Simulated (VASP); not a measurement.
ReMoS4:

```
CELL_PARAMETERS angstrom
-3.71168 3.71168 2.93302
3.71168 -3.71168 2.93302
3.71168 3.71168 -2.93302
ATOMIC_POSITIONS crystal
Re 0.00000 0.00000 0.00000
Mo 0.50000 0.50000 0.00000
S 0.41119 0.91119 0.82238
S 0.08881 0.58881 0.17762
S 0.58881 0.41119 0.50000
S 0.91119 0.08881 0.50000
```

The cell was generated, and may not be a known phase.

```yaml
Program: VASP 6.6.1
Task: relaxation of cell and atoms
Functional: PBE
Potentials_or_basis: VASP PAW PBE potentials, release 64 (Re, Mo_sv, S)
Cutoff: 600 eV
k_mesh: 3 × 3 × 3
Occupations: gaussian, width 0.15 eV
Spin: collinear spin
Starting_moments: "[1.0, 1.0, 0.0, 0.0, 0.0, 0.0] μB"
```

At the start: pressure -19.2 GPa; volume 26.94 Å³/atom.

Q: Where does the relaxation end?

A: Over 10 steps the energy falls by 1491.5 meV/atom and the volume is 15.45 Å³/atom (-42.6 %); space group I422 (No. 97, to 0.1 Å) before and after; moment 0.00 μB per cell.

Step by step:
| step | energy change (eV) | largest force (eV/Å) | pressure (GPa) | volume (Å³) |
| --- | --- | --- | --- | --- |
| 1 | 0.0000 | 0.8261 | -19.21 | 161.63 |
| 2 | -8.2466 | 0.6014 | -3.32 | 96.93 |
| 3 | -8.3281 | 0.5011 | 2.15 | 93.28 |
| 4 | -8.8815 | 0.3036 | 0.48 | 92.62 |
| 5 | -8.9300 | 0.1544 | 0.62 | 92.08 |
| 6 | -8.9378 | 0.2162 | 0.43 | 92.27 |
| 7 | -8.9384 | 0.2038 | 0.51 | 92.23 |
| 8 | -8.9459 | 0.1305 | -0.43 | 92.93 |
| 9 | -8.9470 | 0.0922 | -0.88 | 93.32 |
| 10 | -8.9490 | 0.0315 | 0.44 | 92.72 |

Final structure:
```
CELL_PARAMETERS angstrom
-2.85020 2.85020 2.85355
2.85020 -2.85020 2.85355
2.85020 2.85020 -2.85355
ATOMIC_POSITIONS crystal
Re 0.00000 0.00000 0.00000
Mo 0.50000 0.50000 0.00000
S 0.42314 0.92314 0.84627
S 0.07686 0.57686 0.15373
S 0.57686 0.42314 0.50000
S 0.92314 0.07686 0.50000
```

Caveat: the k points lie up to 0.52 Å⁻¹ apart in the final cell; the volume moved by over 15 % at a fixed basis, so the end points are rough.

Timing: the PBE cell relaxation behind this (6 atoms in its input) took 36 min of wall time on one MPI rank of virtual AMD Turin. The command was `mpirun -np 1 vasp_std > vasp.out`. The host was shared, so the time is rough.
